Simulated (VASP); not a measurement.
# Mo (Im-3m) in VASP: further runs

Runs on Mo. Level: LDA. Tasks: relaxation of cell and atoms, single point.

Everything below comes from runs of VASP 6.6.1. Logs are shortened: lines on timing, memory, paths and dates and some standing lists are left out, and cuts for length are marked.

**1. The cell of the first run**

The structure is cubic, space group Im-3m (No. 229). Conventional cell: a = 3.112 Å, b = 3.112 Å, c = 3.112 Å, α = 90.00°, β = 90.00°, γ = 90.00°. Within 3.6 Å of Mo (site symmetry m-3m) lie 14 Mo at 2.70 to 3.11 Å.

**2. Relaxation of cell and atoms, LDA**

Input file INCAR:

```
SYSTEM = Mo
PREC = Accurate
ENCUT = 500
EDIFF = 1E-7
ISMEAR = 0
SIGMA = 0.1
LREAL = .FALSE.
LASPH = .TRUE.
NELM = 120
ALGO = Normal
ISIF = 3
LWAVE = .FALSE.
LCHARG = .FALSE.
IBRION = 2
NSW = 100
EDIFFG = -0.002
GGA_COMPAT = .FALSE.
NELMIN = 4
```

Input file KPOINTS:

```
Automatic mesh
0
G
  18 18 18
  0 0 0
```

Input file POSCAR:

```
Mo
1.0
   -1.5561832916      1.5561832916      1.5561832916
    1.5561832916     -1.5561832916      1.5561832916
    1.5561832916      1.5561832916     -1.5561832916
Mo
1
Direct
    0.0000000000      0.0000000000      0.0000000000
```

Potentials or basis: VASP PAW LDA potentials, release 64 (Mo_sv).

On the command line:

```console
cat potpaw_LDA.64/Mo_sv/POTCAR > POTCAR
mpirun -np 1 vasp_std > vasp.out
```

OUTCAR:

```text
SYSTEM = Mo
   PREC = Accurate
   ENCUT = 500
   EDIFF = 1E-7
   ISMEAR = 0
   LREAL = .FALSE.
   LASPH = .TRUE.
   NELM = 120
   ISIF = 3
   IBRION = 2
   NSW = 100
   EDIFFG = -0.002
   NELMIN = 4

 ion  position               nearest neighbor table
   1  0.000  0.000  0.000-

  LATTYP: Found a body centered cubic cell.
 ALAT       =     3.1123665832

  Lattice vectors:

 A1 = (  -1.5561832916,   1.5561832916,   1.5561832916)
 A2 = (   1.5561832916,  -1.5561832916,   1.5561832916)
 A3 = (   1.5561832916,   1.5561832916,  -1.5561832916)

Analysis of symmetry for initial positions (statically):
=====================================================================
 Subroutine PRICEL returns:
 Original cell was already a primitive cell.

 Routine SETGRP: Setting up the symmetry group for a
 body centered cubic supercell.

 Subroutine GETGRP returns: Found 48 space group operations
 (whereof 48 operations were pure point group operations)
 out of a pool of 48 trial point group operations.

The static configuration has the point symmetry O_h .

Analysis of symmetry for dynamics (positions and initial velocities):
=====================================================================
 Subroutine PRICEL returns:
 Original cell was already a primitive cell.

 Routine SETGRP: Setting up the symmetry group for a
 body centered cubic supercell.

 Subroutine GETGRP returns: Found 48 space group operations
 (whereof 48 operations were pure point group operations)
 out of a pool of 48 trial point group operations.

The dynamic configuration has the point symmetry O_h .

 Subroutine INISYM returns: Found 48 space group operations
 (whereof 48 operations are pure point group operations),
 and found     1 'primitive' translations

----------------------------------------------------------------------------------------

                                     Primitive cell

  volume of cell :      15.0745

  direct lattice vectors                    reciprocal lattice vectors
    -1.556183292  1.556183292  1.556183292     0.000000000  0.321298913  0.321298913
     1.556183292 -1.556183292  1.556183292     0.321298913  0.000000000  0.321298913
     1.556183292  1.556183292 -1.556183292     0.321298913  0.321298913  0.000000000

  length of vectors
     2.695388527  2.695388527  2.695388527     0.454385280  0.454385280  0.454385280

  position of ions in fractional coordinates (direct lattice)
[... 90 lines left out ...]
   EMIN   =  10.00;   EMAX   =-10.00  energy-range for DOS
   EFERMI =   0.00;   METHOD = LEGACY
   ISMEAR =     0;   SIGMA  =   0.10  broadening in eV -4-tet -1-fermi 0-gaus
   EFERMI_NEDOS =   21; number of points for ismear=-14 and -15
   IALGO  =     38    algorithm
   IMIX   =      4    mixing-type and parameters
     AMIX     =   0.40;   BMIX     =  1.00
     AMIX_MAG =   1.60;   BMIX_MAG =  1.00
  volume/ion in A,a.u.               =      15.07       101.73
  Fermi-wavevector in a.u.,A,eV,Ry     =   1.597240  3.018345 34.710839  2.551175
  Thomas-Fermi vector in A             =   2.694877
   LORBIT       =      0    0 simple, 1 ext, 2 COOP (PROOUT), +10 PAW based schemes
   GGA     = CA    functional components
   LHFCALC =     F    Hartree Fock is set to
   AEXX    =    0.0000 exact exchange contribution
   IVDW    =     0    specifies the selected vdW correction
   LEPSILON=     F    determine dielectric tensor
   LRPA    =     F    only Hartree local field effects (RPA)
 conjugate gradient relaxation of ions
 non-spin polarized calculation
 Gauss-broadening in eV      SIGMA  =   0.10
  energy-cutoff  :      500.00
  volume of cell :       15.07
 maximum number of plane-waves:       394
   NGX =  9   NGY =  9   NGZ =  9

--------------------------------------- Ionic step        1  -------------------------------------------

 number of electron      13.9999996 magnetization

 Free energy of the ion-electron system (eV)
  ---------------------------------------------------
  ext. energy  EPLUGINS =         0.00000000
  ---------------------------------------------------
  free energy    TOTEN  =       -12.13031752 eV

  energy without entropy =      -12.12819476  energy(sigma->0) =      -12.12925614

------------------------ aborting loop because EDIFF is reached ----------------------------------------

  FORCE on cell =-STRESS in cart. coord.  units (eV):
  Direction    XX          YY          ZZ          XY          YZ          ZX
  --------------------------------------------------------------------------------------
  -------------------------------------------------------------------------------------
  Total        0.0881952      0.0881952      0.0881952     -0.0000000     -0.0000000     -0.0000000
  in kB        9.3737440      9.3737440      9.3737440     -0.0000000     -0.0000000     -0.0000000
  external PRESSURE =       9.3737440 kB  Pullay stress =       0.0000000 kB
[... 57 lines left out ...]
--------------------------------------- Ionic step        3  -------------------------------------------

 number of electron      13.9999996 magnetization

 Free energy of the ion-electron system (eV)
  ---------------------------------------------------
  ext. energy  EPLUGINS =         0.00000000
  ---------------------------------------------------
  free energy    TOTEN  =       -12.13045926 eV

  energy without entropy =      -12.12831361  energy(sigma->0) =      -12.12938644

 E-fermi :  13.0409     XC(G=0): -13.7895

 val. band max:       13.0285406509   @ k =  -0.3889   0.4444   0.2778
 cond. band min:      13.0880107332   @ k =  -0.3333   0.3889   0.2778
 fundamental gap:      0.0594700824
 Fermi energy:        13.0408927936

 k-point     1 :       0.0000    0.0000    0.0000
  band No.  band energies     occupation
      1     -47.9366      2.00000
      2     -21.2952      2.00000
      3     -21.2952      2.00000
      4     -21.2952      2.00000
      5       5.6771      2.00000
      6      11.5678      2.00000
      7      11.5678      2.00000
      8      11.5678      2.00000
      9      14.6943      0.00000
     10      14.6943      0.00000
     11      27.8812      0.00000
[... 309 lines left out ...]
 k-point    24 :       0.3889    0.1111   -0.0000
  band No.  band energies     occupation
      1     -47.6265      2.00000
      2     -22.7749      2.00000
      3     -21.8400      2.00000
      4     -21.3784      2.00000
      5       7.9060      2.00000
      6       9.6052      2.00000
      7      13.0902      0.48562
      8      14.6207      0.00000
      9      15.8294      0.00000
     10      18.6899      0.00000
     11      25.1478      0.00000

 [... further k-points ...]
[... 5 lines left out ...]
  --------------------------------------------------------------------------------------
  -------------------------------------------------------------------------------------
  Total       -0.0000360     -0.0000360     -0.0000360      0.0000000     -0.0000000      0.0000000
  in kB       -0.0038180     -0.0038180     -0.0038180      0.0000000     -0.0000000      0.0000000
  external PRESSURE =      -0.0038180 kB  Pullay stress =       0.0000000 kB
[... 16 lines left out ...]
  FREE ENERGIE OF THE ION-ELECTRON SYSTEM (eV)
  ---------------------------------------------------
  free  energy   TOTEN  =       -12.1304592594 eV

  energy  without entropy=      -12.1283136114  energy(sigma->0) =      -12.12938644

 reached required accuracy - stopping structural energy minimisation
```

Run time: 40 s. Hardware: 1 thread of Intel Xeon 8481C, shared host; peak memory 0.15 GiB.

Results:

- Free energy: -12.1305 eV
- Relaxed volume: 15.12 Å³/atom
- Relaxed cell: a = 2.698 Å, b = 2.698 Å, c = 2.698 Å, α = 109.47°, β = 109.47°, γ = 109.47°
- Space group after relaxing (to 0.1 Å): Im-3m (No. 229)
- Energy gained by relaxing: 0.1 meV/atom
- Ionic steps: 3
- Pressure after relaxing: 0.0 GPa
- Band gap on the k mesh: zero (bands 7 and 8 overlap by 5.64 eV)

Step by step:
```csv
step,energy change (eV),largest force (eV/Å),pressure (GPa),volume (Å³)
1,0.0000,0.0000,0.94,15.07
2,0.0011,0.0000,-2.75,15.27
3,-0.0001,0.0000,0.00,15.12
```

Final structure:
```yaml
crystal:
  lattice:
    - [-1.55784, 1.55784, 1.55784]
    - [1.55784, -1.55784, 1.55784]
    - [1.55784, 1.55784, -1.55784]
  atoms:
    - { symbol: Mo, position: [0.00000, 0.00000, 0.00000] }
```

**3. Single point, LDA (14.16 Å³/atom)**

This run uses another cell than the first one, of 14.16 Å³/atom.

Input file INCAR:

```
PREC = Accurate ; ENCUT = 500
EDIFF = 1E-6 ; ISMEAR = 0
SIGMA = 0.1 ; LREAL = False
LASPH = True ; NELM = 120
ALGO = Normal ; ISIF = 2
LWAVE = False ; LCHARG = True
LELF = True ; LVHAR = True
NBANDS = 13 ; GGA_COMPAT = False
```

Input file KPOINTS:

```
regular mesh
0
Gamma
  18 18 18
```

Input file POSCAR:

```
Mo
1.0
   -1.5239983151      1.5239983151      1.5239983151
    1.5239983151     -1.5239983151      1.5239983151
    1.5239983151      1.5239983151     -1.5239983151
Mo
1
Direct
    0.0000000000      0.0000000000      0.0000000000
```

Potentials or basis: VASP PAW LDA potentials, release 64 (Mo_sv).

On the command line:

```console
cat potpaw_LDA.64/Mo_sv/POTCAR > POTCAR
mpirun -np 1 vasp_std > vasp.out
```

OUTCAR:

```text
PREC = Accurate
   ENCUT = 500
   EDIFF = 1E-6
   ISMEAR = 0
   LREAL = False
   LASPH = True
   NELM = 120
   ISIF = 2

 ion  position               nearest neighbor table
   1  0.000  0.000  0.000-

  LATTYP: Found a body centered cubic cell.
 ALAT       =     3.0479966302

  Lattice vectors:

 A1 = (  -1.5239983151,   1.5239983151,   1.5239983151)
 A2 = (   1.5239983151,  -1.5239983151,   1.5239983151)
 A3 = (   1.5239983151,   1.5239983151,  -1.5239983151)

Analysis of symmetry for initial positions (statically):
=====================================================================
 Subroutine PRICEL returns:
 Original cell was already a primitive cell.

 Routine SETGRP: Setting up the symmetry group for a
 body centered cubic supercell.

 Subroutine GETGRP returns: Found 48 space group operations
 (whereof 48 operations were pure point group operations)
 out of a pool of 48 trial point group operations.

The static configuration has the point symmetry O_h .

Analysis of symmetry for dynamics (positions and initial velocities):
=====================================================================
 Subroutine PRICEL returns:
 Original cell was already a primitive cell.

 Routine SETGRP: Setting up the symmetry group for a
 body centered cubic supercell.

 Subroutine GETGRP returns: Found 48 space group operations
 (whereof 48 operations were pure point group operations)
 out of a pool of 48 trial point group operations.

The dynamic configuration has the point symmetry O_h .

 Subroutine INISYM returns: Found 48 space group operations
 (whereof 48 operations are pure point group operations),
 and found     1 'primitive' translations

----------------------------------------------------------------------------------------

                                     Primitive cell

  volume of cell :      14.1584
[... 107 lines left out ...]
     AMIX_MAG =   1.60;   BMIX_MAG =  1.00
  volume/ion in A,a.u.               =      14.16        95.55
  Fermi-wavevector in a.u.,A,eV,Ry     =   1.630971  3.082089 36.192421  2.660068
  Thomas-Fermi vector in A             =   2.723185
   LORBIT       =      0    0 simple, 1 ext, 2 COOP (PROOUT), +10 PAW based schemes
   GGA     = CA    functional components
   LHFCALC =     F    Hartree Fock is set to
   AEXX    =    0.0000 exact exchange contribution
   IVDW    =     0    specifies the selected vdW correction
   LEPSILON=     F    determine dielectric tensor
   LRPA    =     F    only Hartree local field effects (RPA)
 non-spin polarized calculation
 Gauss-broadening in eV      SIGMA  =   0.10
  energy-cutoff  :      500.00
  volume of cell :       14.16
 maximum number of plane-waves:       370
   NGX =  9   NGY =  9   NGZ =  9

 number of electron      14.0000002 magnetization

 Free energy of the ion-electron system (eV)
  ---------------------------------------------------
  ext. energy  EPLUGINS =         0.00000000
  ---------------------------------------------------
  free energy    TOTEN  =       -12.06654646 eV

  energy without entropy =      -12.06447727  energy(sigma->0) =      -12.06551187

 E-fermi :  14.1784     XC(G=0): -14.1653

 val. band max:       14.1490728868   @ k =  -0.3889   0.4444   0.2778
 cond. band min:      14.2147472630   @ k =  -0.3333   0.3889   0.2778
 fundamental gap:      0.0656743763
 Fermi energy:        14.1783748191

 k-point     1 :       0.0000    0.0000    0.0000
  band No.  band energies     occupation
      1     -46.8508      2.00000
      2     -20.0169      2.00000
      3     -20.0169      2.00000
      4     -20.0169      2.00000
      5       6.6218      2.00000
      6      12.5512      2.00000
      7      12.5512      2.00000
      8      12.5512      2.00000
      9      15.9409      0.00000
     10      15.9409      0.00000
     11      29.0828      0.00000
     12      29.0828      0.00000
     13      29.0828      0.00000
[... 354 lines left out ...]
  band No.  band energies     occupation
      1     -46.4489      2.00000
      2     -21.8276      2.00000
      3     -20.6796      2.00000
      4     -20.1226      2.00000
      5       8.6558      2.00000
      6      10.4133      2.00000
      7      14.3404      0.02194
      8      15.8926      0.00000
      9      17.2491      0.00000
     10      20.3532      0.00000
     11      27.0063      0.00000
     12      27.6337      0.00000
     13      32.4542      0.00000

 [... further k-points ...]
[... 5 lines left out ...]
  --------------------------------------------------------------------------------------
  -------------------------------------------------------------------------------------
  Total        1.9705827      1.9705827      1.9705827     -0.0000000     -0.0000000     -0.0000000
  in kB      222.9932918    222.9932918    222.9932918     -0.0000000     -0.0000000     -0.0000000
  external PRESSURE =     222.9932918 kB  Pullay stress =       0.0000000 kB

 VOLUME and BASIS-vectors are now :
 -----------------------------------------------------------------------------
  energy-cutoff  :      500.00
  volume of cell :       14.16
      direct lattice vectors                 reciprocal lattice vectors
    -1.523998315  1.523998315  1.523998315     0.000000000  0.328084352  0.328084352
     1.523998315 -1.523998315  1.523998315     0.328084352  0.000000000  0.328084352
     1.523998315  1.523998315 -1.523998315     0.328084352  0.328084352  0.000000000

 POSITION                                       TOTAL-FORCE (eV/Angst)
 -----------------------------------------------------------------------------------
      0.00000      0.00000      0.00000        -0.000000      0.000000     -0.000000
 -----------------------------------------------------------------------------------
    total drift:                                0.000000     -0.000000      0.000000

  FREE ENERGIE OF THE ION-ELECTRON SYSTEM (eV)
  ---------------------------------------------------
  free  energy   TOTEN  =       -12.0665464643 eV

  energy  without entropy=      -12.0644772715  energy(sigma->0) =      -12.06551187
```

stdout:

```text
POSCAR found type information on POSCAR Mo
 POSCAR found :  1 types and       1 ions
 scaLAPACK will be used
 LDA part: xc-table for (Slater(with rela. corr.)+CA(PZ))
 , standard interpolation
 POSCAR, INCAR and KPOINTS ok, starting setup
 FFT: planning ... GRIDC
 FFT: planning ... GRID_SOFT
 FFT: planning ... GRID
 WAVECAR not read
 entering main loop
```

Run time: 26 s. Hardware: 1 thread of Intel Xeon 8481C, shared host; peak memory 0.15 GiB.

What came out:

| Property | Result |
| --- | --- |
| Free energy | -12.0665 eV |
| Pressure | 22.3 GPa |
| Band gap on the k mesh | zero (bands 7 and 8 overlap by 6.19 eV) |

Levels at points of the mesh, in eV from the Fermi level:
```tsv
k point	band 3	band 4	band 5	band 6	band 7	band 8	band 9	band 10	band 11	band 12
(0.00, 0.00, 0.00)	-34.20	-34.20	-7.56	-1.63	-1.63	-1.63	1.76	1.76	14.90	14.90
(0.50, 0.00, 0.00)	-34.80	-34.22	-6.00	-3.96	1.87	2.08	2.57	5.47	12.11	13.21
(0.50, 0.50, 0.50)	-35.51	-35.51	-6.32	-6.32	4.56	4.56	4.56	9.83	9.83	9.83
```

Caveat: the cell stands under pressure.

**4. Single point, LDA (14.61 Å³/atom)**

This run uses another cell than the first one, of 14.61 Å³/atom.

Input file INCAR:

```
SYSTEM = Mo
PREC = Accurate
ENCUT = 500
EDIFF = 1E-6
ISMEAR = 0
SIGMA = 0.1
LREAL = .FALSE.
LASPH = .TRUE.
NELM = 120
ALGO = Normal
ISIF = 2
LWAVE = .FALSE.
LCHARG = .TRUE.
LELF = .TRUE.
LVHAR = .TRUE.
NBANDS = 13
GGA_COMPAT = .FALSE.
```

Input file KPOINTS:

```
Automatic mesh
0
G
  18 18 18
  0 0 0
```

Input file POSCAR:

```
Mo
1.0
   -1.5400415816      1.5400415816      1.5400415816
    1.5400415816     -1.5400415816      1.5400415816
    1.5400415816      1.5400415816     -1.5400415816
Mo
1
Direct
    0.0000000000      0.0000000000      0.0000000000
```

On the command line:

```console
cat potpaw_LDA.64/Mo_sv/POTCAR > POTCAR
mpirun -np 1 vasp_std > vasp.out
```

Wall time 18 s (1 thread of Intel Xeon 8481C, shared host); peak memory 0.14 GiB.

It converged, with:

* Free energy: -12.1133 eV
* Pressure: 10.9 GPa
* Band gap on the k mesh: zero (bands 7 and 8 overlap by 5.92 eV)

Levels at points of the mesh, in eV from the Fermi level:
```
           k point  band 3  band 4  band 5  band 6  band 7  band 8  band 9  band 10  band 11  band 12
(0.00, 0.00, 0.00)  -34.26  -34.26   -7.47   -1.55   -1.55   -1.55    1.71     1.71    14.88    14.88
(0.50, 0.00, 0.00)  -34.82  -34.28   -5.79   -3.79    1.79    1.93    2.47     5.23    12.06    12.68
(0.50, 0.50, 0.50)  -35.46  -35.46   -6.05   -6.05    4.37    4.37    4.37     9.56     9.56     9.56
```

Caveat: the cell stands under pressure.

**5. Overview**

| task | cell | gap on the mesh (eV) | pressure (GPa) |
| --- | --- | --- | --- |
| relaxation of cell and atoms | relaxed from a = 2.695 Å, angles 109.5°, 1 atom | none | 0.0 |
| single point | a = 2.640 Å, angles 109.5°, 1 atom | none | 22.3 |
| single point | a = 2.667 Å, angles 109.5°, 1 atom | none | 10.9 |

Alike in all rows: level LDA; potentials or basis VASP PAW LDA potentials, release 64 (Mo_sv); no spin polarisation; k mesh 18 × 18 × 18; cutoff (eV) 500; smearing gaussian 0.1 eV.

Caveats: the cell stands under pressure (at least some runs).

Absolute energies hang on the potentials; compare differences alone.

The gap in the log of VASP goes by the Fermi energy; the results here count the filled bands.